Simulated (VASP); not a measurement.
Runs of VASP 6.6.1 on Cr. The structure is that of space group Pm-3m (No. 221), or close to it. The cells are those of the table. 

```csv
cell,gap on the mesh (eV),pressure (GPa)
"a = 2.259 Å, 1 atom",none,30.2
"a = 2.326 Å, 1 atom",none,8.4
"a = 2.419 Å, 1 atom",none,-11.2
"a = 2.389 Å, 1 atom",none,-5.9
"a = 2.448 Å, 1 atom",none,-15.4
"a = 2.358 Å, 1 atom",none,(b)
"a = 2.293 Å, 1 atom",none,(a)
```

Alike in all rows: task single point; level RPBE; potentials or basis VASP PAW PBE potentials, release 64 (Cr_pv); no spin polarisation; k mesh 15 × 15 × 15; cutoff (eV) 520; smearing fermi-dirac 0.1 eV.

Question: Fill in the values left out.

Answer: (a) 18.2; (b) 0.5.

Caveats: the PAW data sets were made with another functional, which shifts forces and pressure a little; the run has no spin polarisation.

A gap of «none» marks levels without a gap at the run's occupations.

Timing: 7 timed runs behind this (RPBE single point) needed 6.1 to 9.9 s of wall time each (median 8.4 s), on one MPI rank of Intel Xeon 6975P-C (Granite Rapids). Launch command: `mpirun -np 1 vasp_std > vasp.out`. The hosts were shared with other jobs.
